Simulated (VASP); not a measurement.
# Ga16CuN16 (a cell with a defect) in VASP: a series of runs

Ga16CuN16 (a cell with a defect) is run at these levels: PBE, r2SCAN; tasks: single point.

Everything below comes from runs of VASP 6.6.1. Logs are shortened: lines on timing, memory, paths and dates and some standing lists are left out, and cuts for length are marked.

## (1) The cell of the first run

The cell holds a defect, 33 atoms: a = 6.437 Å, b = 6.437 Å, c = 10.487 Å, α = 90.00°, β = 90.00°, γ = 120.00°.

## (2) Single point, PBE

The input, INCAR:

```
SYSTEM = Ga16CuN16
PREC     = Accurate       ! precision mode
ENCUT    = 520            ! plane-wave cutoff, eV
EDIFF    = 1E-6           ! SCF threshold, eV
ISMEAR   = 0              ! smearing method
SIGMA    = 0.01           ! smearing width, eV
LREAL    = Auto         
LASPH    = .TRUE.         ! aspherical terms in the spheres
NELM     = 120            ! most SCF steps
ALGO     = Normal         ! electronic algorithm
ISIF     = 2              ! what is computed and relaxed
LWAVE    = .FALSE.        ! write WAVECAR
LCHARG   = .TRUE.         ! write CHGCAR
GGA      = PE             ! functional
LELF     = .TRUE.         ! ELF
LVHAR    = .TRUE.       
NBANDS   = 172            ! bands
NELECT   = 300.0        
GGA_COMPAT= .FALSE.
```

The input, KPOINTS:

```
Automatic mesh
0
Gamma
  1 1 1
  0.25 0.25 0.25
```

The input, POSCAR:

```
Ga16CuN16
1.0
    6.4372426918      0.0000000000      0.0000000000
   -3.2186213459      5.5748157015      0.0000000000
    0.0000000000      0.0000000000     10.4870679887
Ga N Cu
16 16 1
Direct
    0.3408187738      0.1695224697      0.2498104110
    0.1710596356      0.3374765476      0.5017738343
    0.3354286107      0.1646084557      0.7471957203
    0.1563804401      0.3219865630      0.9904257980
    0.3328350141      0.6681818314      0.2579474917
    0.1691792354      0.8357104939      0.5014662820
    0.3396851607      0.6668000418      0.7447125163
    0.1579459187      0.8320985422      0.9918694752
    0.8321048459      0.1884026472      0.2654589356
    0.6606372282      0.3335296446      0.5014662150
    0.8333238770      0.1658051694      0.7339849933
    0.6707371920      0.3341070793      0.9885991564
    0.8302568128      0.6502850775      0.2600405303
    0.6661524082      0.8348060090      0.4814212913
    0.8354437649      0.6611765150      0.7353891233
    0.6757248599      0.8361661647      0.9764583744
    0.3322044858      0.1666209561      0.4363065077
    0.1745015090      0.3435947443      0.1955684301
    0.3407125063      0.1678165371      0.9313343271
    0.1723997289      0.3324936046      0.6861120368
    0.3228517040      0.6633834061      0.4465226729
    0.1709394194      0.8300369665      0.1898820895
    0.3315499933      0.6629167225      0.9334813524
    0.1733249423      0.8353766413      0.6857921121
    0.8401425018      0.1833949632      0.4492018896
    0.6675114522      0.3347936568      0.1832334044
    0.8318203710      0.1790904682      0.9150071955
    0.6596508834      0.3275418601      0.6815206217
    0.8402202247      0.6607624984      0.4451805952
    0.6677570670      0.8375591744      0.2608595939
    0.8353413599      0.6507710770      0.9162916006
    0.6693346941      0.8307869943      0.6779448219
   -0.0580816519     -0.0178196666      0.1308105043
```

Potentials or basis: VASP PAW PBE potentials, release 64 (Ga_d, N, Cu).

Launch:

```sh
$ cat potpaw_PBE.64/Ga_d/POTCAR potpaw_PBE.64/N/POTCAR potpaw_PBE.64/Cu/POTCAR > POTCAR
$ mpirun -np 1 vasp_std > vasp.out
```

OUTCAR:

```text
SYSTEM = Ga16CuN16
   PREC = Accurate
   ENCUT = 520
   EDIFF = 1E-6
   ISMEAR = 0
   LREAL = Auto
   LASPH = .TRUE.
   NELM = 120
   ISIF = 2
   GGA = PE
   NELECT = 300.0

 ion  position               nearest neighbor table
   1  0.341  0.170  0.250-  26 1.95  17 1.96  18 1.98  22 1.99  33 2.55
   2  0.171  0.337  0.502-  21 1.91  25 1.93  20 1.93  17 1.97
   3  0.335  0.165  0.747-  19 1.93  28 1.93  24 1.95  20 1.95
   4  0.156  0.322  0.990-  27 1.98  19 1.99  23 1.99  18 2.16  33 2.42
   5  0.333  0.668  0.258-  30 1.87  18 1.92  22 1.94  21 1.98
   6  0.169  0.836  0.501-  21 1.91  29 1.93  24 1.93  17 1.97
   7  0.340  0.667  0.745-  20 1.96  32 1.97  24 1.97  23 1.98
   8  0.158  0.832  0.992-  31 1.97  19 1.98  23 2.01  22 2.08  33 2.52
   9  0.832  0.188  0.265-  25 1.93  26 1.94  30 1.96  18 2.05  33 2.28
  10  0.661  0.334  0.501-  28 1.89  25 1.92  29 1.92  17 1.95
  11  0.833  0.166  0.734-  27 1.90  28 1.95  20 1.96  32 1.96
  12  0.671  0.334  0.989-  31 1.92  27 1.92  19 1.94  26 2.04
  13  0.830  0.650  0.260-  26 1.93  29 1.94  30 1.95  22 2.04  33 2.32
  14  0.666  0.835  0.481-  21 1.95  25 1.97  29 1.98  32 2.06  30 2.31
  15  0.835  0.661  0.735-  31 1.90  28 1.94  24 1.95  32 1.97
  16  0.676  0.836  0.976-  23 1.97  27 2.02  31 2.03  33 2.20
  17  0.332  0.167  0.436-  10 1.95   1 1.96   6 1.97   2 1.97
  18  0.175  0.344  0.196-   5 1.92   1 1.98   9 2.05  33 2.15   4 2.16
  19  0.341  0.168  0.931-   3 1.93  12 1.94   8 1.98   4 1.99
  20  0.172  0.332  0.686-   2 1.93   3 1.95  11 1.96   7 1.96
  21  0.323  0.663  0.447-   6 1.91   2 1.91  14 1.95   5 1.98
  22  0.171  0.830  0.190-   5 1.94   1 1.99  13 2.04   8 2.08  33 2.23
  23  0.332  0.663  0.933-  16 1.97   7 1.98   4 1.99   8 2.01
  24  0.173  0.835  0.686-   6 1.93   3 1.95  15 1.95   7 1.97
  25  0.840  0.183  0.449-  10 1.92   2 1.93   9 1.93  14 1.97
  26  0.668  0.335  0.183-  13 1.93   9 1.94   1 1.95  12 2.04
  27  0.832  0.179  0.915-  11 1.90  12 1.92   4 1.98  16 2.02
  28  0.660  0.328  0.682-  10 1.89   3 1.93  15 1.94  11 1.95
  29  0.840  0.661  0.445-  10 1.92   6 1.93  13 1.94  14 1.98
  30  0.668  0.838  0.261-   5 1.87  13 1.95   9 1.96  33 2.05  14 2.31
  31  0.835  0.651  0.916-  15 1.90  12 1.92   8 1.97  16 2.03
  32  0.669  0.831  0.678-  11 1.96  15 1.97   7 1.97  14 2.06
  33  0.942  0.982  0.131-  30 2.05  18 2.15  16 2.20  22 2.23   9 2.28  13 2.32   4 2.42   8 2.52
                             1 2.55

  LATTYP: Found a hexagonal cell.
 ALAT       =     6.4372426918
 C/A-ratio  =     1.6291242215

  Lattice vectors:

 A1 = (   6.4372426918,   0.0000000000,   0.0000000000)
 A2 = (  -3.2186213459,   5.5748157015,   0.0000000000)
 A3 = (   0.0000000000,   0.0000000000,  10.4870679887)

Analysis of symmetry for initial positions (statically):
=====================================================================
 Subroutine PRICEL returns:
[... 176 lines left out ...]
   PSTRESS=    0.0 pullay stress
   NELECT =     300.0000    total number of electrons
   NUPDOWN=      -1.0000    fix difference up-down
   EMIN   =  10.00;   EMAX   =-10.00  energy-range for DOS
   EFERMI =   0.00;   METHOD = LEGACY
   ISMEAR =     0;   SIGMA  =   0.01  broadening in eV -4-tet -1-fermi 0-gaus
   EFERMI_NEDOS =   21; number of points for ismear=-14 and -15
   IALGO  =     38    algorithm
   IMIX   =      4    mixing-type and parameters
     AMIX     =   0.40;   BMIX     =  1.00
     AMIX_MAG =   1.60;   BMIX_MAG =  1.00
  volume/ion in A,a.u.               =      11.40        76.96
  Fermi-wavevector in a.u.,A,eV,Ry     =   1.517937  2.868485 31.349630  2.304133
  Thomas-Fermi vector in A             =   2.627125
   LORBIT       =      0    0 simple, 1 ext, 2 COOP (PROOUT), +10 PAW based schemes
   GGA     = PE    functional components
   LHFCALC =     F    Hartree Fock is set to
   AEXX    =    0.0000 exact exchange contribution
   IVDW    =     0    specifies the selected vdW correction
   LEPSILON=     F    determine dielectric tensor
   LRPA    =     F    only Hartree local field effects (RPA)
 non-spin polarized calculation
 Gauss-broadening in eV      SIGMA  =   0.01
  energy-cutoff  :      520.00
  volume of cell :      376.34
 maximum number of plane-waves:     10144
   NGX = 23   NGY = 23   NGZ = 39

 number of electron     300.0000015 magnetization

 Free energy of the ion-electron system (eV)
  ---------------------------------------------------
  ext. energy  EPLUGINS =         0.00000000
  ---------------------------------------------------
  free energy    TOTEN  =      -187.46796679 eV

  energy without entropy =     -187.46796679  energy(sigma->0) =     -187.46796679

 E-fermi :   8.0159     XC(G=0): -11.7653

 val. band max:        7.9468785965   @ k =  -0.2500   0.5000   0.2500
 cond. band min:       9.0252802180   @ k =   0.2500   0.2500   0.2500
 fundamental gap:      1.0784016215
 Fermi energy:         8.0159436404

 k-point     1 :       0.2500    0.2500    0.2500
  band No.  band energies     occupation
      1     -10.3444      2.00000
      2     -10.0894      2.00000
      3     -10.0157      2.00000
      4      -9.9813      2.00000
      5      -9.8846      2.00000
      6      -9.8190      2.00000
[... 979 lines left out ...]
    161      11.2424      0.00000
    162      11.3519      0.00000
 [bands above 162 left out]

------------------------ aborting loop because EDIFF is reached ----------------------------------------

  FORCE on cell =-STRESS in cart. coord.  units (eV):
  Direction    XX          YY          ZZ          XY          YZ          ZX
  --------------------------------------------------------------------------------------
  -------------------------------------------------------------------------------------
  Total       22.8737170     23.9067260     45.9871892     -1.3371553      0.2528112     -0.3433583
  in kB       97.3784470    101.7761938    195.7775850     -5.6925644      1.0762729     -1.4617520
  external PRESSURE =     131.6440753 kB  Pullay stress =       0.0000000 kB

 VOLUME and BASIS-vectors are now :
 -----------------------------------------------------------------------------
  energy-cutoff  :      520.00
  volume of cell :      376.34
      direct lattice vectors                 reciprocal lattice vectors
     6.437242692  0.000000000  0.000000000     0.155346015  0.089689064  0.000000000
    -3.218621346  5.574815702  0.000000000     0.000000000  0.179378127  0.000000000
     0.000000000  0.000000000 10.487067989     0.000000000  0.000000000  0.095355537

 POSITION                                       TOTAL-FORCE (eV/Angst)
 -----------------------------------------------------------------------------------
      1.64830      0.94506      2.61978         0.003347      0.030824      0.014402
      0.01494      1.88137      5.26214         0.030855     -0.015438     -0.005428
      1.62942      0.91766      7.83589        -0.058795      0.050543     -0.006468
     -0.02969      1.79502     10.38666         0.071745      0.048579     -0.028977
     -0.00808      3.72499      2.70511         0.022774      0.048329     -0.067602
     -1.60079      4.65893      5.25891         0.043612     -0.038125      0.015376
[... 25 lines left out ...]
      1.63468      4.63148      7.10965        -0.029551     -0.004894     -0.016885
      2.90209      5.47547      1.37182         0.110331     -0.080745     -0.097352
 -----------------------------------------------------------------------------------
    total drift:                                0.007943     -0.000986     -0.005025

  FREE ENERGIE OF THE ION-ELECTRON SYSTEM (eV)
  ---------------------------------------------------
  free  energy   TOTEN  =      -187.4679667854 eV

  energy  without entropy=     -187.4679667854  energy(sigma->0) =     -187.46796679
```

OSZICAR:

```text
N       E                     dE             d eps       ncg     rms          rms(c)
DAV:   1     0.538031431265E+04    0.53803E+04   -0.11266E+05  2168   0.328E+03
DAV:   2     0.126643496022E+04   -0.41139E+04   -0.39206E+04  2064   0.974E+02
DAV:   3     0.155318294813E+02   -0.12509E+04   -0.11845E+04  2416   0.335E+02
[... 13 lines left out ...]
DAV:  17    -0.187467962745E+03   -0.15863E-04   -0.21704E-04  2920   0.164E-01    0.317E-02
DAV:  18    -0.187467969527E+03   -0.67823E-05   -0.18652E-04  2752   0.105E-01    0.215E-02
DAV:  19    -0.187467964001E+03    0.55255E-05   -0.46359E-05  2976   0.130E-01    0.736E-03
DAV:  20    -0.187467966007E+03   -0.20060E-05   -0.32244E-05  2816   0.396E-02    0.313E-03
DAV:  21    -0.187467966785E+03   -0.77800E-06   -0.76393E-06  1968   0.229E-02
   1 F= -.18746797E+03 E0= -.18746797E+03  d E =-.180949E-23
```

stdout:

```text
POSCAR found type information on POSCAR GaN Cu
 POSCAR found :  3 types and      33 ions
 scaLAPACK will be used
 LDA part: xc-table for (Slater+PW92), standard interpolation
 POSCAR, INCAR and KPOINTS ok, starting setup
 FFT: planning ... GRIDC
 FFT: planning ... GRID_SOFT
 FFT: planning ... GRID
 WAVECAR not read
 entering main loop
 the old and the new charge density differ
 old charge density:   299.00000 new  300.00000
    0.328E+01
```

Run time: 17 min. Hardware: 1 thread of Intel Xeon Platinum 8488C (Sapphire Rapids), shared host; peak memory 0.59 GiB.

What came out:

```yaml
Free_energy: -187.4680 eV
Largest_force: 0.190 eV/Å
```

Forces on the atoms (eV/Å):
```
Ga   0.003  0.031  0.014
Ga   0.031 -0.015 -0.005
Ga  -0.059  0.051 -0.006
Ga   0.072  0.049 -0.029
Ga   0.023  0.048 -0.068
Ga   0.044 -0.038  0.015
Ga  -0.042  0.004 -0.018
Ga   0.058 -0.018 -0.024
Ga  -0.128  0.018  0.019
Ga   0.053 -0.002  0.022
Ga  -0.050  0.040  0.023
Ga   0.040 -0.036 -0.005
Ga  -0.062 -0.012  0.044
Ga   0.104 -0.031 -0.010
Ga  -0.093  0.043  0.002
Ga   0.062 -0.065  0.030
N    0.007  0.015  0.034
N   -0.057 -0.042 -0.152
N   -0.016  0.037  0.054
N    0.041  0.003 -0.006
N   -0.037 -0.052 -0.070
N    0.108  0.021  0.155
N   -0.039  0.032  0.037
N   -0.016 -0.034  0.015
N    0.033  0.014 -0.042
N   -0.011  0.000  0.141
N   -0.023 -0.018 -0.139
N    0.002  0.044 -0.002
N    0.041 -0.020  0.095
N   -0.079 -0.016  0.023
N   -0.089  0.037 -0.033
N   -0.030 -0.005 -0.017
Cu   0.110 -0.081 -0.097
```

Levels at points of the mesh, in eV from the Fermi level:
| k point | band 148 | band 149 | band 150 | band 151 | band 152 | band 153 |
| --- | --- | --- | --- | --- | --- | --- |
| (0.25, 0.25, 0.25) | -2.87 | -2.48 | -0.15 | 1.01 | 1.59 | 1.87 |

Caveat: the k points lie up to 0.56 Å⁻¹ apart; the cell carries a net charge on a neutralising background, which shifts energy and pressure; the cell is charged against a uniform background, so pressure and absolute levels hang on convention.

(Continued in part 2 of 2.)
